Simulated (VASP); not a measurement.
A run of VASP 6.6.1 is set up as follows.

INCAR

```
SYSTEM = MgO
  ALGO = Normal
  EDIFF = 1E-7
  ENCUT = 520
  GGA = PE
  ISIF = 2
  ISMEAR = 0
  LASPH = .TRUE.
  LCHARG = .FALSE.
  LREAL = .FALSE.
  LWAVE = .FALSE.
  NBANDS = 36
  NELM = 80
  PREC = Accurate
  SIGMA = 0.05
```

The input KPOINTS:

```
k-points
0
G
  7 7 2
  0 0 0
```

File POSCAR:

```
MgO
1.0
   -3.5213164963      0.0000000000      0.0000000000
   -1.7606582481     -3.0495495406      0.0000000000
   -0.8803291241     -0.5082582568     12.7181472718
Mg O
6 6
Direct
    0.6527750000      0.6527750000      0.0833500000
    0.5972194444      0.5972194444      0.4166833333
    0.5416638889      0.5416638889      0.7500166667
    0.1805527778      0.1805527778      0.9166833333
    0.2916638889      0.2916638889      0.2500166667
    0.2361083333      0.2361083333      0.5833500000
    0.5138861111      0.5138861111      0.9166833333
    0.6249972222      0.6249972222      0.2500166667
    0.5694416667      0.5694416667      0.5833500000
    0.3194416667      0.3194416667      0.0833500000
    0.2638861111      0.2638861111      0.4166833333
    0.2083305556      0.2083305556      0.7500166667
```

Potentials or basis: VASP PAW PBE potentials, release 64 (Mg, O).

Command:

```sh
$ cat potpaw_PBE.64/Mg/POTCAR potpaw_PBE.64/O/POTCAR > POTCAR
$ mpirun -np 1 vasp_std > vasp.out
```

Problem. Estimate the band gap on the k mesh.

Solution. 2.37 eV.

Problem. What does it give for the pressure?

Solution. 0.0 GPa.

Problem. Predict the largest force.

Solution. 2.129 eV/Å.

Forces on the atoms (eV/Å):
```
Mg   0.379  0.219  0.895
Mg   0.001  0.001  0.003
Mg  -0.053 -0.030 -0.048
Mg  -0.379 -0.219 -0.895
Mg   0.053  0.030  0.048
Mg  -0.001 -0.001 -0.003
O   -1.592 -0.919 -1.075
O    0.039  0.022 -0.010
O    0.001  0.000 -0.002
O    1.592  0.919  1.075
O   -0.001  0.000  0.002
O   -0.039 -0.022  0.010
```

Caveat: the cell differs from its parent crystal (the part above a cut slid along it); the stress differs along the axes, from -3 to 5 GPa; forces of over 1 eV/Å act on the atoms, so gaps and moduli don't describe the material at rest. A k mesh can miss the band edges.

The PBE single point behind this (12 atoms in its input) took 1.7 min of wall time on one MPI rank of AMD EPYC 9R45 (Zen 5). The host was shared with other jobs, which can slow a run.
